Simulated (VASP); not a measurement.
# CmSe (Pm-3m) in VASP: notebook

The runs below take CmSe through single point, with PBE+U.

All numbers are computed with VASP 6.6.1; they aren't measurements. Logs are shortened: lines on timing, memory, paths and dates and some standing lists are left out, and cuts for length are marked.

## (1) The cell of the first run

The structure is cubic, space group Pm-3m (No. 221). Conventional cell: a = 3.626 Å, b = 3.626 Å, c = 3.626 Å, α = 90.00°, β = 90.00°, γ = 90.00°. Cm (site symmetry m-3m) has 8 Se at 3.14 Å and 6 Cm at 3.63 Å within 4.1 Å. Se (site symmetry m-3m) has 8 Cm at 3.14 Å and 6 Se at 3.63 Å within 4.1 Å.

## (2) Single point, PBE+U, collinear spin

INCAR

```
PREC = Accurate
ENCUT = 520
EDIFF = 1E-7
ISMEAR = 0
SIGMA = 0.05
LREAL = False
LASPH = True
NELM = 150
ALGO = Normal
ISIF = 2
LWAVE = False
LCHARG = False
ISPIN = 2
MAGMOM = 8.01 -0.04
LORBIT = 11
LMAXMIX = 6
LDAU = True
LDAUTYPE = 2
LDAUL = 3 -1
LDAUU = 4 0
LDAUJ = 0 0
LDAUPRINT = 1
GGA = PE
NBANDS = 23
```

KPOINTS

```
Automatic mesh
0
Gamma
  6 6 6
```

POSCAR

```
CmSe
1.0
    3.6260787601      0.0000000000      0.0000000000
    0.0000000000      3.6260787601      0.0000000000
    0.0000000000      0.0000000000      3.6260787601
Cm Se
1 1
Direct
    0.0000000000      0.0000000000      0.0000000000
    0.5000000000      0.5000000000      0.5000000000
```

Potentials or basis: VASP PAW PBE potentials, release 64 (Cm, Se).

The run is started by

```sh
$ cat potpaw_PBE.64/Cm/POTCAR potpaw_PBE.64/Se/POTCAR > POTCAR
$ mpirun -np 1 vasp_std > vasp.out
```

OUTCAR:

```text
PREC = Accurate
   ENCUT = 520
   EDIFF = 1E-7
   ISMEAR = 0
   LREAL = False
   LASPH = True
   NELM = 150
   ISIF = 2
   ISPIN = 2
   LORBIT = 11
   GGA = PE

 ion  position               nearest neighbor table
   1  0.000  0.000  0.000-   2 3.14   2 3.14   2 3.14   2 3.14   2 3.14   2 3.14   2 3.14   2 3.14

   2  0.500  0.500  0.500-   1 3.14   1 3.14   1 3.14   1 3.14   1 3.14   1 3.14   1 3.14   1 3.14

  LATTYP: Found a simple cubic cell.
 ALAT       =     3.6260787601

  Lattice vectors:

 A1 = (   3.6260787601,   0.0000000000,   0.0000000000)
 A2 = (   0.0000000000,   3.6260787601,   0.0000000000)
 A3 = (   0.0000000000,   0.0000000000,   3.6260787601)

Analysis of symmetry for initial positions (statically):
=====================================================================
 Subroutine PRICEL returns:
 Original cell was already a primitive cell.

 Routine SETGRP: Setting up the symmetry group for a
 simple cubic supercell.

 Subroutine GETGRP returns: Found 48 space group operations
 (whereof 48 operations were pure point group operations)
 out of a pool of 48 trial point group operations.

The static configuration has the point symmetry O_h .

Analysis of symmetry for dynamics (positions and initial velocities):
=====================================================================
 Subroutine PRICEL returns:
 Original cell was already a primitive cell.

 Routine SETGRP: Setting up the symmetry group for a
 simple cubic supercell.

 Subroutine GETGRP returns: Found 48 space group operations
 (whereof 48 operations were pure point group operations)
 out of a pool of 48 trial point group operations.

The dynamic configuration has the point symmetry O_h .

Analysis of structural, dynamic, and magnetic symmetry:
=====================================================================
 Subroutine PRICEL returns:
 Original cell was already a primitive cell.

 Routine SETGRP: Setting up the symmetry group for a
 simple cubic supercell.

 Subroutine GETGRP returns: Found 48 space group operations
 (whereof 48 operations were pure point group operations)
 out of a pool of 48 trial point group operations.

The overall configuration has the point symmetry O_h .

 Subroutine INISYM returns: Found 48 space group operations
 (whereof 48 operations are pure point group operations),
 and found     1 'primitive' translations

----------------------------------------------------------------------------------------

                                     Primitive cell

  volume of cell :      47.6773

  direct lattice vectors                    reciprocal lattice vectors
     3.626078760  0.000000000  0.000000000     0.275780000  0.000000000  0.000000000
     0.000000000  3.626078760  0.000000000     0.000000000  0.275780000  0.000000000
     0.000000000  0.000000000  3.626078760     0.000000000  0.000000000  0.275780000

  length of vectors
     3.626078760  3.626078760  3.626078760     0.275780000  0.275780000  0.275780000

  position of ions in fractional coordinates (direct lattice)
     0.000000000  0.000000000  0.000000000
     0.500000000  0.500000000  0.500000000

  ion indices of the primitive-cell ions
   primitive index   ion index
                 1           1
                 2           2

----------------------------------------------------------------------------------------

 KPOINTS: Automatic mesh

Automatic generation of k-mesh.
 Grid dimensions read from file:
 generate k-points for:    6    6    6

 Generating k-lattice:

[... 63 lines left out ...]
   ISYM   =      2    0-nonsym 1-usesym 2-fastsym
   POTIM  = 0.5000    time-step for ionic-motion
   TEBEG  =    0.0;   TEEND  =   0.0 temperature during run
   PSTRESS=    0.0 pullay stress
   NELECT =      24.0000    total number of electrons
   NUPDOWN=      -1.0000    fix difference up-down
   EMIN   =  10.00;   EMAX   =-10.00  energy-range for DOS
   EFERMI =   0.00;   METHOD = LEGACY
   ISMEAR =     0;   SIGMA  =   0.05  broadening in eV -4-tet -1-fermi 0-gaus
   EFERMI_NEDOS =   21; number of points for ismear=-14 and -15
   IALGO  =     38    algorithm
   IMIX   =      4    mixing-type and parameters
     AMIX     =   0.40;   BMIX     =  1.00
     AMIX_MAG =   1.60;   BMIX_MAG =  1.00
  volume/ion in A,a.u.               =      23.84       160.87
  Fermi-wavevector in a.u.,A,eV,Ry     =   1.302291  2.460973 23.074959  1.695962
  Thomas-Fermi vector in A             =   2.433369
   LORBIT       =     11    0 simple, 1 ext, 2 COOP (PROOUT), +10 PAW based schemes
 LDA+U is selected, type is set to LDAUTYPE =  2
   angular momentum for each species LDAUL =     3   -1
   U (eV)           for each species LDAUU =   4.0  0.0
   J (eV)           for each species LDAUJ =   0.0  0.0
   GGA     = PE    functional components
   LHFCALC =     F    Hartree Fock is set to
   AEXX    =    0.0000 exact exchange contribution
   IVDW    =     0    specifies the selected vdW correction
   LEPSILON=     F    determine dielectric tensor
   LRPA    =     F    only Hartree local field effects (RPA)
 spin polarized calculation
 Gauss-broadening in eV      SIGMA  =   0.05
  energy-cutoff  :      520.00
  volume of cell :       47.68
 maximum number of plane-waves:      1328
 NGX is ok and might be reduce to    28
   NGX = 13   NGY = 13   NGZ = 13

atom =   1  type =  1  l = 3

 onsite density matrix

spin component  1

  0.9895  0.0000 -0.0006  0.0000 -0.0000 -0.0000  0.0000
  0.0000  0.9972 -0.0000 -0.0000 -0.0000  0.0000  0.0000
 -0.0006 -0.0000  0.9898 -0.0000 -0.0000  0.0000  0.0000
  0.0000 -0.0000 -0.0000  0.9890 -0.0000 -0.0000 -0.0000
 -0.0000 -0.0000 -0.0000 -0.0000  0.9898 -0.0000  0.0006
 -0.0000  0.0000  0.0000 -0.0000 -0.0000  0.9902  0.0000
  0.0000  0.0000  0.0000 -0.0000  0.0006  0.0000  0.9895

spin component  2

  0.0047 -0.0000  0.0006 -0.0000 -0.0000 -0.0000 -0.0000
 -0.0000  0.0235  0.0000 -0.0000  0.0000  0.0000 -0.0000
  0.0006  0.0000  0.0044 -0.0000 -0.0000 -0.0000  0.0000
 -0.0000 -0.0000 -0.0000  0.0052  0.0000  0.0000  0.0000
 -0.0000  0.0000 -0.0000  0.0000  0.0044  0.0000 -0.0006
 -0.0000  0.0000 -0.0000  0.0000  0.0000  0.0039 -0.0000
 -0.0000 -0.0000  0.0000  0.0000 -0.0006 -0.0000  0.0047

 occupancies and eigenvectors

  o =  0.0039  v =  0.0000  0.0000  0.0000  0.0000  0.0000  0.0000  0.0000  0.0020  0.0000 -0.0026  0.0000  0.0070 -1.0000  0.0054      0.0000  0.0000  0.0000  0.0000  0.0000  0.0000  0.0000  0.0000  0.0000  0.0000  0.0000  0.0000  0.0000  0.0000
  o =  0.0039  v =  0.0000  0.0000  0.0000  0.0000  0.0000  0.0000  0.0000  0.6123  0.0000 -0.7905  0.0000  0.0063  0.0033  0.0049      0.0000  0.0000  0.0000  0.0000  0.0000  0.0000  0.0000  0.0000  0.0000  0.0000  0.0000  0.0000  0.0000  0.0000
  o =  0.0039  v =  0.0000  0.0000  0.0000  0.0000  0.0000  0.0000  0.0000  0.0049  0.0000 -0.0063 -0.0000 -0.7905 -0.0088 -0.6123      0.0000  0.0000  0.0000  0.0000  0.0000  0.0000  0.0000  0.0000  0.0000  0.0000  0.0000  0.0000  0.0000  0.0000
  o =  0.0052  v =  0.0000  0.0000  0.0000  0.0000  0.0000  0.0000  0.0000 -0.0279  0.0000 -0.0216 -0.9991  0.0133 -0.0000 -0.0172      0.0000  0.0000  0.0000  0.0000  0.0000  0.0000  0.0000  0.0000  0.0000  0.0000  0.0000  0.0000  0.0000  0.0000
  o =  0.0052  v =  0.0000  0.0000  0.0000  0.0000  0.0000  0.0000  0.0000  0.7900  0.0000  0.6120 -0.0351  0.0058 -0.0000 -0.0075      0.0000  0.0000  0.0000  0.0000  0.0000  0.0000  0.0000  0.0000  0.0000  0.0000  0.0000  0.0000  0.0000  0.0000
  o =  0.0052  v =  0.0000  0.0000  0.0000  0.0000  0.0000  0.0000  0.0000  0.0069  0.0000  0.0053 -0.0221 -0.6122 -0.0000  0.7903      0.0000  0.0000  0.0000  0.0000  0.0000  0.0000  0.0000  0.0000  0.0000  0.0000  0.0000  0.0000  0.0000  0.0000
  o =  0.0235  v =  0.0000  0.0000  0.0000  0.0000  0.0000  0.0000  0.0000  0.0000 -1.0000 -0.0000 -0.0000 -0.0000  0.0000 -0.0000      0.0000  0.0000  0.0000  0.0000  0.0000  0.0000  0.0000  0.0000  0.0000  0.0000  0.0000  0.0000  0.0000  0.0000
  o =  0.9890  v =  0.0000 -0.0000 -0.0000 -0.9921  0.0767 -0.0000 -0.0990  0.0000  0.0000  0.0000  0.0000  0.0000  0.0000  0.0000      0.0000  0.0000  0.0000  0.0000  0.0000  0.0000  0.0000  0.0000  0.0000  0.0000  0.0000  0.0000  0.0000  0.0000
  o =  0.9890  v =  0.0000  0.0000  0.0000 -0.1253 -0.6075  0.0000  0.7843  0.0000  0.0000  0.0000  0.0000  0.0000  0.0000  0.0000      0.0000  0.0000  0.0000  0.0000  0.0000  0.0000  0.0000  0.0000  0.0000  0.0000  0.0000  0.0000  0.0000  0.0000
  o =  0.9890  v = -0.7906  0.0000 -0.6124  0.0000 -0.0000 -0.0000  0.0000  0.0000  0.0000  0.0000  0.0000  0.0000  0.0000  0.0000      0.0000  0.0000  0.0000  0.0000  0.0000  0.0000  0.0000  0.0000  0.0000  0.0000  0.0000  0.0000  0.0000  0.0000
  o =  0.9902  v = -0.6124 -0.0000  0.7906 -0.0000  0.0000  0.0000 -0.0000  0.0000  0.0000  0.0000  0.0000  0.0000  0.0000  0.0000      0.0000  0.0000  0.0000  0.0000  0.0000  0.0000  0.0000  0.0000  0.0000  0.0000  0.0000  0.0000  0.0000  0.0000
  o =  0.9902  v =  0.0000 -0.0000  0.0000  0.0000  0.7388 -0.3560  0.5723  0.0000  0.0000  0.0000  0.0000  0.0000  0.0000  0.0000      0.0000  0.0000  0.0000  0.0000  0.0000  0.0000  0.0000  0.0000  0.0000  0.0000  0.0000  0.0000  0.0000  0.0000
  o =  0.9902  v =  0.0000 -0.0000 -0.0000  0.0000 -0.2814 -0.9345 -0.2180  0.0000  0.0000  0.0000  0.0000  0.0000  0.0000  0.0000      0.0000  0.0000  0.0000  0.0000  0.0000  0.0000  0.0000  0.0000  0.0000  0.0000  0.0000  0.0000  0.0000  0.0000
  o =  0.9972  v =  0.0000 -1.0000 -0.0000  0.0000 -0.0000  0.0000  0.0000  0.0000  0.0000  0.0000  0.0000  0.0000  0.0000  0.0000      0.0000  0.0000  0.0000  0.0000  0.0000  0.0000  0.0000  0.0000  0.0000  0.0000  0.0000  0.0000  0.0000  0.0000

 number of electron      24.0000003 magnetization       7.8980489

 Free energy of the ion-electron system (eV)
  ---------------------------------------------------
  ext. energy  EPLUGINS =         0.00000000
  ---------------------------------------------------
  free energy    TOTEN  =       -23.68508136 eV

  energy without entropy =      -23.68508018  energy(sigma->0) =      -23.68508077

 E-fermi :   9.5953     XC(G=0): -10.9985

 val. band max:        9.4585693939   @ k =   0.1667   0.1667   0.1667
 cond. band min:       9.7264050555   @ k =   0.5000   0.5000   0.1667
 fundamental gap:      0.2678356616
 Fermi energy:         9.5953030617

 spin component 1

 k-point     1 :       0.0000    0.0000    0.0000
  band No.  band energies     occupation
      1     -43.4217      1.00000
      2     -13.0331      1.00000
      3     -13.0331      1.00000
      4     -13.0331      1.00000
      5      -5.1846      1.00000
      6       3.7685      1.00000
[... 509 lines left out ...]
     22      15.6382      0.00000
     23      15.6382      0.00000
 Fermi energy:         9.5953030617

 spin component 2

 k-point     1 :       0.0000    0.0000    0.0000
  band No.  band energies     occupation
      1     -39.5094      1.00000
      2     -10.0409      1.00000
      3     -10.0409      1.00000
      4     -10.0409      1.00000
      5      -5.1094      1.00000
      6       7.3052      1.00000
[... 509 lines left out ...]
     22      17.9625      0.00000
     23      17.9625      0.00000

------------------------ aborting loop because EDIFF is reached ----------------------------------------

  FORCE on cell =-STRESS in cart. coord.  units (eV):
  Direction    XX          YY          ZZ          XY          YZ          ZX
  --------------------------------------------------------------------------------------
  -------------------------------------------------------------------------------------
  Total        0.2838463      0.2838463      0.2838463      0.0000000      0.0000000      0.0000000
  in kB        9.5385445      9.5385445      9.5385445      0.0000000      0.0000000      0.0000000
  external PRESSURE =       9.5385445 kB  Pullay stress =       0.0000000 kB

 VOLUME and BASIS-vectors are now :
 -----------------------------------------------------------------------------
  energy-cutoff  :      520.00
  volume of cell :       47.68
      direct lattice vectors                 reciprocal lattice vectors
     3.626078760  0.000000000  0.000000000     0.275780000  0.000000000  0.000000000
     0.000000000  3.626078760  0.000000000     0.000000000  0.275780000  0.000000000
     0.000000000  0.000000000  3.626078760     0.000000000  0.000000000  0.275780000

 POSITION                                       TOTAL-FORCE (eV/Angst)
 -----------------------------------------------------------------------------------
      0.00000      0.00000      0.00000         0.000000      0.000000      0.000000
      1.81304      1.81304      1.81304         0.000000      0.000000      0.000000
 -----------------------------------------------------------------------------------
    total drift:                               -0.000000      0.000000     -0.000000

  FREE ENERGIE OF THE ION-ELECTRON SYSTEM (eV)
  ---------------------------------------------------
  free  energy   TOTEN  =       -23.6850813583 eV

  energy  without entropy=      -23.6850801839  energy(sigma->0) =      -23.68508077

 total charge

# of ion       s       p       d       f       tot
--------------------------------------------------
    1        2.154   6.214   0.843   6.969  16.180
    2        1.441   2.410   0.031   0.000   3.882
--------------------------------------------------
tot          3.594   8.625   0.874   6.969  20.062

 magnetization (x)

# of ion       s       p       d       f       tot
--------------------------------------------------
    1        0.057  -0.077   0.480   6.870   7.329
    2       -0.001  -0.083   0.016   0.000  -0.068
--------------------------------------------------
tot          0.055  -0.160   0.496   6.870   7.261
```

Run time: 54 s. Hardware: 1 thread of Intel Xeon Platinum 8488C (Sapphire Rapids), shared host; peak memory 0.21 GiB.

Results:

| Quantity | Value |
| --- | --- |
| Free energy | -23.6851 eV |
| Pressure | 1.0 GPa |
| Net moment | 7.90 μB per cell |
| Site moments | Cm +7.33; Se -0.07 μB |
| Valence electrons inside the program's atomic spheres | Cm 16.18; Se 3.88 |

Eigenvalues of the final occupation matrices:
```
    site  spin  trace                         eigenvalues
site 1 f     1   6.93  0.99 0.99 0.99 0.99 0.99 0.99 1.00
site 1 f     2   0.05  0.00 0.00 0.00 0.01 0.01 0.01 0.02
```

Caveat: the magnetic or orbital state may not be the lowest; spin-orbit coupling is left out, which moves the levels of the heavy elements.

(Part 1 of 2 ends here.)
